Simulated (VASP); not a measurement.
# InSb3 (I4/mmm) in VASP: single point with PBE+D3(BJ)

Aim: the single point of InSb3 with PBE+D3(BJ).

Everything below comes from runs of VASP 6.6.1. Logs are shortened: lines on timing, memory, paths and dates and some standing lists are left out, and cuts for length are marked.

### Step 1. The cell of the first run

Symmetry: I4/mmm, No. 139, tetragonal system. Conventional cell: a = 5.272 Å, b = 5.272 Å, c = 7.568 Å, α = 90.00°, β = 90.00°, γ = 90.00°. Within 4.3 Å of In (site symmetry 4/mmm) lie 14 Sb at 3.24 to 3.78 Å. Sb (site symmetry -4m2) has 4 In at 3.24 Å and 10 Sb at 3.24 to 3.78 Å within 4.3 Å. Within 4.3 Å of Sb (site symmetry 4/mmm) lie 8 Sb at 3.24 Å and 6 In at 3.73 to 3.78 Å.

### Step 2. Single point, PBE+D3(BJ) (strain +0.0150 x Voigt [0, 0, 1, 0, 0, 0])

Input file INCAR:

```
PREC = Accurate
ENCUT = 520
EDIFF = 1E-6
ISMEAR = 0
SIGMA = 0.15
LREAL = False
LASPH = True
NELM = 80
ALGO = Normal
ISIF = 2
LWAVE = False
LCHARG = False
GGA = PE
IVDW = 12
NBANDS = 22
```

Input file KPOINTS:

```
Automatic mesh
0
Gamma
  12 12 12
```

Input file POSCAR:

```
InSb3
1.0
    0.0000000000      3.7279225306      3.7838413686
    3.7279225306      0.0000000000      3.7838413686
    3.7279225306      3.7279225306      0.0000000000
In Sb
1 3
Direct
    0.0000000000      0.0000000000      0.0000000000
    0.2500000000      0.2500000000      0.2500000000
    0.7500000000      0.7500000000      0.7500000000
    0.5000000000      0.5000000000      0.5000000000
```

Potentials or basis: VASP PAW PBE potentials, release 64 (In_d, Sb).

Launch:

```bash
$ cat potpaw_PBE.64/In_d/POTCAR potpaw_PBE.64/Sb/POTCAR > POTCAR
$ mpirun -np 1 vasp_std > vasp.out
```

OUTCAR:

```text
PREC = Accurate
   ENCUT = 520
   EDIFF = 1E-6
   ISMEAR = 0
   LREAL = False
   LASPH = True
   NELM = 80
   ISIF = 2
   GGA = PE
   IVDW = 12
 IVDW          = 12

 ion  position               nearest neighbor table
   1  0.000  0.000  0.000-   3 3.24   3 3.24   3 3.24   2 3.24   2 3.24   2 3.24   3 3.24   2 3.24
                             4 3.73   4 3.73   4 3.73   4 3.73   4 3.78   4 3.78
   2  0.250  0.250  0.250-   1 3.24   1 3.24   1 3.24   4 3.24   4 3.24   4 3.24   4 3.24   1 3.24
                             3 3.73   3 3.73   3 3.73   3 3.73   3 3.78   3 3.78
   3  0.750  0.750  0.750-   4 3.24   4 3.24   4 3.24   1 3.24   1 3.24   1 3.24   4 3.24   1 3.24
                             2 3.73   2 3.73   2 3.73   2 3.73   2 3.78   2 3.78
   4  0.500  0.500  0.500-   2 3.24   2 3.24   2 3.24   3 3.24   3 3.24   3 3.24   3 3.24   2 3.24
                             1 3.73   1 3.73   1 3.73   1 3.73   1 3.78   1 3.78

  LATTYP: Found a body centered tetragonal cell.
 ALAT       =     5.2720786023
 C/A-ratio  =     1.4354267658

  Lattice vectors:

 A1 = (  -3.7279225306,   0.0000000000,   3.7838413686)
 A2 = (   3.7279225306,   0.0000000000,   3.7838413686)
 A3 = (   0.0000000000,   3.7279225306,  -3.7838413686)

Analysis of symmetry for initial positions (statically):
=====================================================================
 Subroutine PRICEL returns:
 Original cell was already a primitive cell.

 Routine SETGRP: Setting up the symmetry group for a
 body centered tetragonal supercell.

 Subroutine GETGRP returns: Found 16 space group operations
 (whereof 16 operations were pure point group operations)
 out of a pool of 16 trial point group operations.

The static configuration has the point symmetry D_4h.

Analysis of symmetry for dynamics (positions and initial velocities):
=====================================================================
 Subroutine PRICEL returns:
 Original cell was already a primitive cell.

 Routine SETGRP: Setting up the symmetry group for a
 body centered tetragonal supercell.

 Subroutine GETGRP returns: Found 16 space group operations
 (whereof 16 operations were pure point group operations)
 out of a pool of 16 trial point group operations.

The dynamic configuration has the point symmetry D_4h.

 Subroutine INISYM returns: Found 16 space group operations
 (whereof 16 operations are pure point group operations),
 and found     1 'primitive' translations

----------------------------------------------------------------------------------------

                                     Primitive cell

  volume of cell :     105.1712

  direct lattice vectors                    reciprocal lattice vectors
     0.000000000  3.727922531  3.783841369    -0.134122959  0.134122959  0.132140846
     3.727922531  0.000000000  3.783841369     0.134122959 -0.134122959  0.132140846
     3.727922531  3.727922531  0.000000000     0.134122959  0.134122959 -0.132140846

  length of vectors
     5.311766363  5.311766363  5.272078602     0.231169071  0.231169071  0.231169071

  position of ions in fractional coordinates (direct lattice)
     0.000000000  0.000000000  0.000000000
     0.250000000  0.250000000  0.250000000
     0.750000000  0.750000000  0.750000000
     0.500000000  0.500000000  0.500000000

  ion indices of the primitive-cell ions
   primitive index   ion index
                 1           1
                 2           2
                 3           3
                 4           4

----------------------------------------------------------------------------------------

 KPOINTS: Automatic mesh

Automatic generation of k-mesh.
 Grid dimensions read from file:
 generate k-points for:   12   12   12

 Generating k-lattice:

  Cartesian coordinates                     Fractional coordinates (reciprocal lattice)
    -0.011176913  0.011176913  0.011011737     0.083333333  0.000000000  0.000000000
     0.011176913 -0.011176913  0.011011737     0.000000000  0.083333333  0.000000000
     0.011176913  0.011176913 -0.011011737    -0.000000000 -0.000000000  0.083333333

  Length of vectors
     0.019264089  0.019264089  0.019264089

  Shift w.r.t. Gamma in fractional coordinates (k-lattice)
     0.000000000  0.000000000  0.000000000

 Subroutine IBZKPT returns following result:
 ===========================================

 Found    163 irreducible k-points:

 Following reciprocal coordinates:
            Coordinates               Weight
  0.000000  0.000000  0.000000      1.000000
  0.083333  0.000000  0.000000      8.000000
  0.166667 -0.000000  0.000000      8.000000
  0.250000  0.000000  0.000000      8.000000
  0.333333  0.000000  0.000000      8.000000
  0.416667 -0.000000  0.000000      8.000000
[... 16 lines left out ...]
  0.500000  0.166667  0.000000      8.000000
 -0.416667  0.166667  0.000000      8.000000
 [... further k-points ...]
   k-points           NKPTS =    163   k-points in BZ     NKDIM =    163   number of bands    NBANDS=     22
   number of dos      NEDOS =    301   number of ions     NIONS =      4
   total plane-waves  NPLWV =  64000
   dimension x,y,z NGX =    40 NGY =   40 NGZ =   40
   dimension x,y,z NGXF=    80 NGYF=   80 NGZF=   80
   ions per type =               1   3
   NGX,Y,Z   is equivalent  to a cutoff of  12.52, 12.52, 12.61 a.u.
   NGXF,Y,Z  is equivalent  to a cutoff of  25.04, 25.04, 25.23 a.u.
 SYSTEM =  unknown system
   PREC   = accura    normal or accurate (medium, high low for compatibility)
   ISTART =      0    job   : 0-new  1-cont  2-samecut
   ICHARG =      2    charge: 1-file 2-atom 10-const
   ISPIN  =      1    spin polarized calculation?
   LNONCOLLINEAR =      F non collinear calculations
   LSORBIT =      F    spin-orbit coupling
   LASPH  =      T    aspherical Exc in radial PAW
   ENCUT  =  520.0 eV  38.22 Ry    6.18 a.u.   9.88  9.88  9.80*2*pi/ulx,y,z
   NELM   =     80;   NELMIN=  2; NELMDL= -5     # of ELM steps
   EDIFF  = 0.1E-05   stopping-criterion for ELM
   LREAL  =      F    real-space projection
   EDIFFG = 0.1E-04   stopping-criterion for IOM
   NSW    =      0    number of steps for IOM
   IBRION =     -1    ionic relax: 0-MD 1-quasi-New 2-CG
   NFREE  =      0    steps in history (QN), initial steepest desc. (CG)
   ISIF   =      2    stress and relaxation
   ISYM   =      2    0-nonsym 1-usesym 2-fastsym
   POTIM  = 0.5000    time-step for ionic-motion
   TEBEG  =    0.0;   TEEND  =   0.0 temperature during run
   PSTRESS=    0.0 pullay stress
   NELECT =      28.0000    total number of electrons
   NUPDOWN=      -1.0000    fix difference up-down
   EMIN   =  10.00;   EMAX   =-10.00  energy-range for DOS
   EFERMI =   0.00;   METHOD = LEGACY
   ISMEAR =     0;   SIGMA  =   0.15  broadening in eV -4-tet -1-fermi 0-gaus
   EFERMI_NEDOS =   21; number of points for ismear=-14 and -15
   IALGO  =     38    algorithm
   IMIX   =      4    mixing-type and parameters
     AMIX     =   0.40;   BMIX     =  1.00
     AMIX_MAG =   1.60;   BMIX_MAG =  1.00
  volume/ion in A,a.u.               =      26.29       177.43
  Fermi-wavevector in a.u.,A,eV,Ry     =   1.053162  1.990188 15.090912  1.109151
  Thomas-Fermi vector in A             =   2.188273
   LORBIT       =      0    0 simple, 1 ext, 2 COOP (PROOUT), +10 PAW based schemes
   GGA     = PE    functional components
   LHFCALC =     F    Hartree Fock is set to
   AEXX    =    0.0000 exact exchange contribution
   IVDW    =    12    specifies the selected vdW correction
   LEPSILON=     F    determine dielectric tensor
   LRPA    =     F    only Hartree local field effects (RPA)
 non-spin polarized calculation
 Gauss-broadening in eV      SIGMA  =   0.15
  energy-cutoff  :      520.00
  volume of cell :      105.17
 maximum number of plane-waves:      2854
   NGX = 19   NGY = 19   NGZ = 19

 number of electron      27.9999999 magnetization

 Free energy of the ion-electron system (eV)
  ---------------------------------------------------
  ext. energy  EPLUGINS =         0.00000000
  ---------------------------------------------------
  free energy    TOTEN  =       -14.27965984 eV

  energy without entropy =      -14.25637085  energy(sigma->0) =      -14.26801534

 E-fermi :   8.3892     XC(G=0): -10.3088

 val. band max:        8.3826353483   @ k =  -0.4167   0.0833   0.3333
 cond. band min:       8.3941244941   @ k =   0.2500   0.0000   0.0000
 fundamental gap:      0.0114891458
 Fermi energy:         8.3892249382

 k-point     1 :       0.0000    0.0000    0.0000
  band No.  band energies     occupation
      1      -6.0929      2.00000
      2      -6.0919      2.00000
      3      -6.0919      2.00000
      4      -6.0578      2.00000
      5      -6.0554      2.00000
      6      -4.0553      2.00000
[... 14 lines left out ...]
     21      15.4246      0.00000
     22      15.5096      0.00000

 k-point     2 :       0.0833    0.0000    0.0000
  band No.  band energies     occupation
      1      -6.0934      2.00000
      2      -6.0919      2.00000
      3      -6.0914      2.00000
      4      -6.0580      2.00000
      5      -6.0556      2.00000
      6      -4.0019      2.00000
[... 14 lines left out ...]
     21      14.9464      0.00000
     22      15.3626      0.00000

 k-point     3 :       0.1667   -0.0000    0.0000
  band No.  band energies     occupation
      1      -6.0965      2.00000
      2      -6.0907      2.00000
      3      -6.0900      2.00000
      4      -6.0584      2.00000
      5      -6.0559      2.00000
      6      -3.8419      2.00000
[... 14 lines left out ...]
     21      13.8031      0.00000
     22      14.9063      0.00000
[... 476 lines left out ...]
 k-point    23 :       0.5000    0.1667    0.0000
  band No.  band energies     occupation
      1      -6.1078      2.00000
      2      -6.0897      2.00000
      3      -6.0834      2.00000
      4      -6.0604      2.00000
      5      -6.0585      2.00000
      6      -2.4872      2.00000
[... 14 lines left out ...]
     21      13.9644      0.00000
     22      15.4601      0.00000

 k-point    24 :      -0.4167    0.1667    0.0000
  band No.  band energies     occupation
      1      -6.1070      2.00000
      2      -6.0908      2.00000
      3      -6.0836      2.00000
      4      -6.0595      2.00000
      5      -6.0593      2.00000
      6      -2.3646      2.00000
[... 14 lines left out ...]
     21      13.9281      0.00000
     22      16.5198      0.00000

 [... further k-points ...]

------------------------ aborting loop because EDIFF is reached ----------------------------------------

 Edisp (eV)   -1.92671

 E8    (eV) :    -0.9039

  FORCE on cell =-STRESS in cart. coord.  units (eV):
  Direction    XX          YY          ZZ          XY          YZ          ZX
  --------------------------------------------------------------------------------------
  -------------------------------------------------------------------------------------
  Total      -0.44839    -0.44839    -0.59267     0.00000     0.00000    -0.00000
  in kB      -6.83083    -6.83083    -9.02869     0.00000     0.00000    -0.00000
  external pressure =       -7.56 kB  Pullay stress =        0.00 kB

 VOLUME and BASIS-vectors are now :
 -----------------------------------------------------------------------------
  energy-cutoff  :      520.00
  volume of cell :      105.17
      direct lattice vectors                 reciprocal lattice vectors
     0.000000000  3.727922531  3.783841369    -0.134122959  0.134122959  0.132140846
     3.727922531  0.000000000  3.783841369     0.134122959 -0.134122959  0.132140846
     3.727922531  3.727922531  0.000000000     0.134122959  0.134122959 -0.132140846

 POSITION                                       TOTAL-FORCE (eV/Angst)
 -----------------------------------------------------------------------------------
      0.00000      0.00000      0.00000        -0.000000      0.000000     -0.000000
      1.86396      1.86396      1.89192         0.000000      0.000000      0.000000
      5.59188      5.59188      5.67576        -0.000000     -0.000000      0.000000
      3.72792      3.72792      3.78384        -0.000000      0.000000     -0.000000
 -----------------------------------------------------------------------------------
    total drift:                               -0.000000      0.000000      0.000000

  FREE ENERGIE OF THE ION-ELECTRON SYSTEM (eV)
  ---------------------------------------------------
  free  energy   TOTEN  =       -16.2063707114 eV

  energy  without entropy=      -16.1830817204  energy(sigma->0) =      -16.19472622
```

Wall time 5.1 min (1 thread of Intel Xeon Platinum 8259CL at 2.50GHz (Skylake/Cascade Lake), shared host); peak memory 0.5 GiB.

Results:

| Property | Result |
| --- | --- |
| Free energy | -16.2064 eV |
| Pressure | -0.8 GPa |
| Band gap on the k mesh | zero (bands 14 and 15 overlap by 3.49 eV) |
| Dispersion energy per atom | -0.482 eV |

Stress tensor (GPa, compression positive):
```
-0.68  0.00  0.00
 0.00 -0.68  0.00
 0.00  0.00 -0.90
```

Caveat: the cell differs from its parent crystal (strain +0.0150 x Voigt [0, 0, 1, 0, 0, 0]); spin-orbit coupling is left out, which moves the levels of the heavy elements.
